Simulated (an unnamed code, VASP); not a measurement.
# Two plane-wave programs on Ni

```
Ni
1.0
     4.46727    0.00000    0.00000
     0.00000    4.46727    0.00000
     0.00000    0.00000    4.46727
Ni
8
Direct
  0.00000 0.00000 0.00000
  0.50000 0.50000 0.50000
  0.25000 0.00000 0.50000
  0.75000 0.00000 0.50000
  0.50000 0.25000 0.00000
  0.50000 0.75000 0.00000
  0.00000 0.50000 0.25000
  0.00000 0.50000 0.75000
```

Alike in both runs: task single point; functional PBE; k mesh 8 × 8 × 8; occupations fermi-dirac, width 0.05 eV; collinear spin.

```csv
,VASP,unnamed code
version,VASP 6.6.1,unnamed code
potentials or method,"VASP PAW PBE potentials, release 64 (Ni)","plane waves (420 eV) with PAW, scalar-relativistic"
plane-wave cutoff (eV),600,420
valence electrons in the cell,80,144
```

|  | VASP | unnamed code | unnamed code less VASP |
| --- | --- | --- | --- |
| net moment per atom (μB) | 0.59 | 0.61 | +0.014 |
| size of the moment on the site where the two differ most (μB) | 0.61 | 0.65 | +0.043 |

Site moments also hang on the region over which each program counts them. VASP's potentials hold 80 valence electrons a cell and the unnamed code's 144, so a difference there can come from the potentials and not from the codes.
